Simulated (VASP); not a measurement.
# BiO5 (F-43m) in VASP: further runs

Runs on BiO5. Level: PBE. Tasks: single point.

Everything below comes from runs of VASP 6.6.1. Logs are shortened: lines on timing, memory, paths and dates and some standing lists are left out, and cuts for length are marked.

## 1. The cell of the first run

The structure is cubic, space group F-43m (No. 216). The conventional cell has a = 6.322 Å, b = 6.322 Å, c = 6.322 Å, α = 90.00°, β = 90.00°, γ = 90.00°. Within 3.5 Å of Bi (site symmetry -43m) lie 16 O at 2.62 to 2.74 Å. Within 3.5 Å of O (site symmetry -43m) lie 12 O at 2.62 Å and 4 Bi at 2.74 Å. O (site symmetry 3m) has 9 O at 2.23 to 2.62 Å and 3 Bi at 2.62 Å within 3.0 Å.

## 2. Single point, PBE

Contents of INCAR:

```
PREC = Accurate
ENCUT = 600
EDIFF = 1E-6
ISMEAR = 0
SIGMA = 0.2
LREAL = F
LASPH = T
NELM = 120
ALGO = Normal
ISIF = 2
LWAVE = F
LCHARG = F
GGA = PE
NBANDS = 32
GGA_COMPAT = F
```

Contents of KPOINTS:

```
regular mesh
0
Gamma
  4 4 4
```

Contents of POSCAR:

```
BiO5
1.0
    0.0000000000      3.1612403664      3.1612403664
    3.1612403664      0.0000000000      3.1612403664
    3.1612403664      3.1612403664      0.0000000000
Bi O
1 5
Direct
    0.0000000000      0.0000000000      0.0000000000
    0.2500000000      0.2500000000      0.2500000000
    0.1252280793      0.6249239736      0.6249239736
    0.6249239736      0.6249239736      0.6249239736
    0.6249239736      0.1252280793      0.6249239736
    0.6249239736      0.6249239736      0.1252280793
```

Potentials or basis: VASP PAW PBE potentials, release 64 (Bi_d, O).

On the command line:

```
$ cat potpaw_PBE.64/Bi_d/POTCAR potpaw_PBE.64/O/POTCAR > POTCAR
$ mpirun -np 1 vasp_std > vasp.out
```

OUTCAR:

```text
PREC = Accurate
   ENCUT = 600
   EDIFF = 1E-6
   ISMEAR = 0
   LREAL = F
   LASPH = T
   NELM = 120
   ISIF = 2
   GGA = PE

 ion  position               nearest neighbor table
   1  0.000  0.000  0.000-   3 2.62   5 2.62   6 2.62   4 2.62   4 2.62   4 2.62   3 2.62   6 2.62
                             5 2.62   3 2.62   5 2.62   6 2.62   2 2.74   2 2.74   2 2.74   2 2.74
   2  0.250  0.250  0.250-   1 2.74   1 2.74   1 2.74   1 2.74
   3  0.125  0.625  0.625-   1 2.62   1 2.62   1 2.62
   4  0.625  0.625  0.625-   1 2.62   1 2.62   1 2.62
   5  0.625  0.125  0.625-   1 2.62   1 2.62   1 2.62
   6  0.625  0.625  0.125-   1 2.62   1 2.62   1 2.62

  LATTYP: Found a face centered cubic cell.
 ALAT       =     6.3224807328

  Lattice vectors:

 A1 = (   0.0000000000,   3.1612403664,   3.1612403664)
 A2 = (   3.1612403664,   0.0000000000,   3.1612403664)
 A3 = (   3.1612403664,   3.1612403664,   0.0000000000)

Analysis of symmetry for initial positions (statically):
=====================================================================
 Subroutine PRICEL returns:
 Original cell was already a primitive cell.

 Routine SETGRP: Setting up the symmetry group for a
 face centered cubic supercell.

 Subroutine GETGRP returns: Found 24 space group operations
 (whereof 24 operations were pure point group operations)
 out of a pool of 48 trial point group operations.

The static configuration has the point symmetry T_d .

Analysis of symmetry for dynamics (positions and initial velocities):
=====================================================================
 Subroutine PRICEL returns:
 Original cell was already a primitive cell.

 Routine SETGRP: Setting up the symmetry group for a
 face centered cubic supercell.

 Subroutine GETGRP returns: Found 24 space group operations
 (whereof 24 operations were pure point group operations)
 out of a pool of 48 trial point group operations.

The dynamic configuration has the point symmetry T_d .

 Subroutine INISYM returns: Found 24 space group operations
 (whereof 24 operations are pure point group operations),
 and found     1 'primitive' translations

----------------------------------------------------------------------------------------

                                     Primitive cell

  volume of cell :      63.1833

  direct lattice vectors                    reciprocal lattice vectors
     0.000000000  3.161240366  3.161240366    -0.158165765  0.158165765  0.158165765
     3.161240366  0.000000000  3.161240366     0.158165765 -0.158165765  0.158165765
     3.161240366  3.161240366  0.000000000     0.158165765  0.158165765 -0.158165765

  length of vectors
     4.470669000  4.470669000  4.470669000     0.273951141  0.273951141  0.273951141

  position of ions in fractional coordinates (direct lattice)
     0.000000000  0.000000000  0.000000000
     0.250000000  0.250000000  0.250000000
     0.125228079  0.624923974  0.624923974
     0.624923974  0.624923974  0.624923974
     0.624923974  0.125228079  0.624923974
     0.624923974  0.624923974  0.125228079

  ion indices of the primitive-cell ions
   primitive index   ion index
                 1           1
                 2           2
                 3           3
                 4           4
                 5           5
                 6           6

----------------------------------------------------------------------------------------

 KPOINTS: regular mesh

Automatic generation of k-mesh.
 Grid dimensions read from file:
 generate k-points for:    4    4    4

 Generating k-lattice:

  Cartesian coordinates                     Fractional coordinates (reciprocal lattice)
    -0.039541441  0.039541441  0.039541441     0.250000000  0.000000000  0.000000000
     0.039541441 -0.039541441  0.039541441     0.000000000  0.250000000  0.000000000
     0.039541441  0.039541441 -0.039541441     0.000000000  0.000000000  0.250000000

  Length of vectors
     0.068487785  0.068487785  0.068487785

  Shift w.r.t. Gamma in fractional coordinates (k-lattice)
     0.000000000  0.000000000  0.000000000

 Subroutine IBZKPT returns following result:
 ===========================================

 Found      8 irreducible k-points:

 Following reciprocal coordinates:
            Coordinates               Weight
  0.000000  0.000000  0.000000      1.000000
  0.250000  0.000000  0.000000      8.000000
  0.500000  0.000000  0.000000      4.000000
  0.250000  0.250000  0.000000      6.000000
  0.500000  0.250000  0.000000     24.000000
 -0.250000  0.250000  0.000000     12.000000
  0.500000  0.500000  0.000000      3.000000
 -0.250000  0.500000  0.250000      6.000000
   k-points           NKPTS =      8   k-points in BZ     NKDIM =      8   number of bands    NBANDS=     32
   number of dos      NEDOS =    301   number of ions     NIONS =      6
   total plane-waves  NPLWV =  46656
   dimension x,y,z NGX =    36 NGY =   36 NGZ =   36
   dimension x,y,z NGXF=    72 NGYF=   72 NGZF=   72
   ions per type =               1   5
   NGX,Y,Z   is equivalent  to a cutoff of  13.39, 13.39, 13.39 a.u.
   NGXF,Y,Z  is equivalent  to a cutoff of  26.77, 26.77, 26.77 a.u.
 SYSTEM =  unknown system
   PREC   = accura    normal or accurate (medium, high low for compatibility)
   ISTART =      0    job   : 0-new  1-cont  2-samecut
   ICHARG =      2    charge: 1-file 2-atom 10-const
   ISPIN  =      1    spin polarized calculation?
   LNONCOLLINEAR =      F non collinear calculations
   LSORBIT =      F    spin-orbit coupling
   LASPH  =      T    aspherical Exc in radial PAW
   ENCUT  =  600.0 eV  44.10 Ry    6.64 a.u.   8.93  8.93  8.93*2*pi/ulx,y,z
   NELM   =    120;   NELMIN=  2; NELMDL= -5     # of ELM steps
   EDIFF  = 0.1E-05   stopping-criterion for ELM
   LREAL  =      F    real-space projection
   EDIFFG = 0.1E-04   stopping-criterion for IOM
   NSW    =      0    number of steps for IOM
   IBRION =     -1    ionic relax: 0-MD 1-quasi-New 2-CG
   NFREE  =      0    steps in history (QN), initial steepest desc. (CG)
   ISIF   =      2    stress and relaxation
   ISYM   =      2    0-nonsym 1-usesym 2-fastsym
   POTIM  = 0.5000    time-step for ionic-motion
   TEBEG  =    0.0;   TEEND  =   0.0 temperature during run
   PSTRESS=    0.0 pullay stress
   NELECT =      45.0000    total number of electrons
   NUPDOWN=      -1.0000    fix difference up-down
   EMIN   =  10.00;   EMAX   =-10.00  energy-range for DOS
   EFERMI =   0.00;   METHOD = LEGACY
   ISMEAR =     0;   SIGMA  =   0.20  broadening in eV -4-tet -1-fermi 0-gaus
   EFERMI_NEDOS =   21; number of points for ismear=-14 and -15
   IALGO  =     38    algorithm
   IMIX   =      4    mixing-type and parameters
     AMIX     =   0.40;   BMIX     =  1.00
     AMIX_MAG =   1.60;   BMIX_MAG =  1.00
  volume/ion in A,a.u.               =      10.53        71.06
  Fermi-wavevector in a.u.,A,eV,Ry     =   1.461991  2.762763 29.081349  2.137419
  Thomas-Fermi vector in A             =   2.578258
   LORBIT       =      0    0 simple, 1 ext, 2 COOP (PROOUT), +10 PAW based schemes
   GGA     = PE    functional components
   LHFCALC =     F    Hartree Fock is set to
   AEXX    =    0.0000 exact exchange contribution
   IVDW    =     0    specifies the selected vdW correction
   LEPSILON=     F    determine dielectric tensor
   LRPA    =     F    only Hartree local field effects (RPA)
 non-spin polarized calculation
 Gauss-broadening in eV      SIGMA  =   0.20
  energy-cutoff  :      600.00
  volume of cell :       63.18
 maximum number of plane-waves:      2148
   NGX = 17   NGY = 17   NGZ = 17

 number of electron      45.0000020 magnetization

 Free energy of the ion-electron system (eV)
  ---------------------------------------------------
  ext. energy  EPLUGINS =         0.00000000
  ---------------------------------------------------
  free energy    TOTEN  =       -22.33244819 eV

  energy without entropy =      -22.07825907  energy(sigma->0) =      -22.20535363

 E-fermi :   4.7527     XC(G=0): -11.7947

 val. band max:        4.7476726963   @ k =   0.5000   0.5000   0.0000
 cond. band min:       4.7886145612   @ k =   0.5000   0.2500   0.0000
 fundamental gap:      0.0409418650
 Fermi energy:         4.7527381790

 k-point     1 :       0.0000    0.0000    0.0000
  band No.  band energies     occupation
      1     -17.1965      2.00000
      2     -17.1965      2.00000
      3     -17.1965      2.00000
      4     -17.1789      2.00000
      5     -17.1789      2.00000
      6     -15.0614      2.00000
[... 24 lines left out ...]
     31      21.7729      0.00000
     32      21.7729      0.00000

 k-point     2 :       0.2500    0.0000    0.0000
  band No.  band energies     occupation
      1     -17.2091      2.00000
      2     -17.1978      2.00000
      3     -17.1978      2.00000
      4     -17.1762      2.00000
      5     -17.1762      2.00000
      6     -14.6695      2.00000
[... 24 lines left out ...]
     31      21.3270      0.00000
     32      21.3270      0.00000

 k-point     3 :       0.5000    0.0000    0.0000
  band No.  band energies     occupation
      1     -17.2228      2.00000
      2     -17.2050      2.00000
      3     -17.2050      2.00000
      4     -17.1676      2.00000
      5     -17.1676      2.00000
      6     -13.9926      2.00000
[... 24 lines left out ...]
     31      21.0665      0.00000
     32      21.0665      0.00000

 k-point     4 :       0.2500    0.2500    0.0000
  band No.  band energies     occupation
      1     -17.2239      2.00000
      2     -17.2034      2.00000
      3     -17.1809      2.00000
      4     -17.1809      2.00000
      5     -17.1744      2.00000
      6     -14.5281      2.00000
[... 24 lines left out ...]
     31      21.8679      0.00000
     32      21.8792      0.00000

 k-point     5 :       0.5000    0.2500    0.0000
  band No.  band energies     occupation
      1     -17.2279      2.00000
      2     -17.2173      2.00000
      3     -17.1869      2.00000
      4     -17.1786      2.00000
      5     -17.1665      2.00000
      6     -13.7937      2.00000
[... 24 lines left out ...]
     31      20.6255      0.00000
     32      21.7651      0.00000

 k-point     6 :      -0.2500    0.2500    0.0000
  band No.  band energies     occupation
      1     -17.2158      2.00000
      2     -17.2034      2.00000
      3     -17.1975      2.00000
      4     -17.1797      2.00000
      5     -17.1748      2.00000
      6     -14.0883      2.00000
[... 24 lines left out ...]
     31      20.8672      0.00000
     32      21.3048      0.00000

 k-point     7 :       0.5000    0.5000    0.0000
  band No.  band energies     occupation
      1     -17.2465      2.00000
      2     -17.2398      2.00000
      3     -17.1698      2.00000
      4     -17.1643      2.00000
      5     -17.1643      2.00000
      6     -13.3034      2.00000
[... 24 lines left out ...]
     31      20.1669      0.00000
     32      22.1288      0.00000

 k-point     8 :      -0.2500    0.5000    0.2500
  band No.  band energies     occupation
      1     -17.2281      2.00000
      2     -17.2192      2.00000
      3     -17.1884      2.00000
      4     -17.1846      2.00000
      5     -17.1638      2.00000
      6     -13.2298      2.00000
[... 24 lines left out ...]
     31      20.7718      0.00000
     32      21.4133      0.00000

------------------------ aborting loop because EDIFF is reached ----------------------------------------

  FORCE on cell =-STRESS in cart. coord.  units (eV):
  Direction    XX          YY          ZZ          XY          YZ          ZX
  --------------------------------------------------------------------------------------
  -------------------------------------------------------------------------------------
  Total        0.0523039      0.0523039      0.0523039      0.0000000      0.0000000      0.0000000
  in kB        1.3263005      1.3263005      1.3263005      0.0000000      0.0000000      0.0000000
  external PRESSURE =       1.3263005 kB  Pullay stress =       0.0000000 kB

 VOLUME and BASIS-vectors are now :
 -----------------------------------------------------------------------------
  energy-cutoff  :      600.00
  volume of cell :       63.18
      direct lattice vectors                 reciprocal lattice vectors
     0.000000000  3.161240366  3.161240366    -0.158165765  0.158165765  0.158165765
     3.161240366  0.000000000  3.161240366     0.158165765 -0.158165765  0.158165765
     3.161240366  3.161240366  0.000000000     0.158165765  0.158165765 -0.158165765

 POSITION                                       TOTAL-FORCE (eV/Angst)
 -----------------------------------------------------------------------------------
      0.00000      0.00000      0.00000         0.000000      0.000000      0.000000
      1.58062      1.58062      1.58062        -0.000000      0.000000      0.000000
      3.95107      2.37141      2.37141        -0.051844      0.051844      0.051844
      3.95107      3.95107      3.95107        -0.051844     -0.051844     -0.051844
      2.37141      3.95107      2.37141         0.051844     -0.051844      0.051844
      2.37141      2.37141      3.95107         0.051844      0.051844     -0.051844
 -----------------------------------------------------------------------------------
    total drift:                               -0.000001     -0.000001     -0.000001

  FREE ENERGIE OF THE ION-ELECTRON SYSTEM (eV)
  ---------------------------------------------------
  free  energy   TOTEN  =       -22.3324481948 eV

  energy  without entropy=      -22.0782590706  energy(sigma->0) =      -22.20535363
```

Run time: 12 s. Hardware: 1 thread of Intel Xeon 6975P-C (Granite Rapids), shared host; peak memory 0.2 GiB.

What came out:

* Free energy: -22.3324 eV
* Pressure: 0.1 GPa
* Largest force: 0.090 eV/Å

Forces on the atoms (eV/Å):
```
Bi   0.000  0.000  0.000
O    0.000  0.000  0.000
O   -0.052  0.052  0.052
O   -0.052 -0.052 -0.052
O    0.052 -0.052  0.052
O    0.052  0.052 -0.052
```

Levels at points of the mesh, in eV from the Fermi level:
| k point | band 20 | band 21 | band 22 | band 23 | band 24 | band 25 | band 26 | band 27 |
| --- | --- | --- | --- | --- | --- | --- | --- | --- |
| (0.00, 0.00, 0.00) | -1.27 | 0.43 | 0.43 | 0.43 | 1.16 | 1.16 | 1.16 | 5.67 |
| (0.50, 0.00, 0.00) | -1.55 | -0.50 | -0.04 | -0.04 | 0.46 | 1.20 | 1.20 | 5.00 |
| (0.50, 0.50, 0.00) | -1.44 | -0.72 | -0.28 | -0.01 | -0.01 | 1.03 | 1.03 | 5.24 |

Caveat: the k points lie up to 0.43 Å⁻¹ apart; spin-orbit coupling is left out, which moves the levels of the heavy elements; an odd number of electrons without spin polarisation forces a metal; a magnetic or distorted state may lie lower.

## 3. Single point, PBE

This run uses another cell than the first one, of 10.58 Å³/atom, 1.005 times its volume.

Contents of INCAR:

```
SYSTEM = BiO5
PREC = Accurate
ENCUT = 600
EDIFF = 1E-6
ISMEAR = 0
SIGMA = 0.2
LREAL = .FALSE.
LASPH = .TRUE.
NELM = 120
ALGO = Normal
ISIF = 2
LWAVE = .FALSE.
LCHARG = .FALSE.
GGA = PE
NBANDS = 32
GGA_COMPAT = .FALSE.
```

Contents of KPOINTS:

```
regular mesh
0
G
  4 4 4
  0 0 0
```

Contents of POSCAR:

```
BiO5
1.0
    0.0000000000      3.1663103549      3.1663103549
    3.1663103549      0.0000000000      3.1663103549
    3.1663103549      3.1663103549      0.0000000000
Bi O
1 5
Direct
    0.0000000000      0.0000000000      0.0000000000
    0.3761638412      0.3761638412      0.8715084765
    0.3761638412      0.8715084765      0.3761638412
    0.8715084765      0.3761638412      0.3761638412
    0.3761638412      0.3761638412      0.3761638412
    0.7500000000      0.7500000000      0.7500000000
```

Potentials or basis: VASP PAW PBE potentials, release 64 (Bi_d, O).

On the command line:

```
$ cat potpaw_PBE.64/Bi_d/POTCAR potpaw_PBE.64/O/POTCAR > POTCAR
$ mpirun -np 1 vasp_std > vasp.out
```

It took 11 s on 1 thread of Intel Xeon 6975P-C (Granite Rapids), shared host; peak memory 0.2 GiB.

Results (log left out):

- Free energy: -22.3365 eV
- Pressure: -0.6 GPa
- Largest force: 0.072 eV/Å

Forces on the atoms (eV/Å):
```
Bi   0.000  0.000  0.000
O   -0.042 -0.042  0.042
O   -0.042  0.042 -0.042
O    0.042 -0.042 -0.042
O    0.042  0.042  0.042
O    0.000  0.000  0.000
```

Levels at points of the mesh, in eV from the Fermi level:
```tsv
k point	band 19	band 20	band 21	band 22	band 23	band 24	band 25	band 26	band 27	band 28
(0.00, 0.00, 0.00)	-1.26	-1.26	0.42	0.42	0.42	1.15	1.15	1.15	5.62	5.62
(0.50, 0.00, 0.00)	-1.66	-1.47	-0.51	-0.03	-0.03	0.45	1.19	1.19	4.95	6.22
(0.50, 0.50, 0.00)	-1.49	-1.47	-0.76	-0.29	0.00	0.00	1.02	1.02	5.22	6.04
```

Caveat: the k points lie up to 0.43 Å⁻¹ apart; spin-orbit coupling is left out, which moves the levels of the heavy elements; an odd number of electrons without spin polarisation forces a metal; a magnetic or distorted state may lie lower.
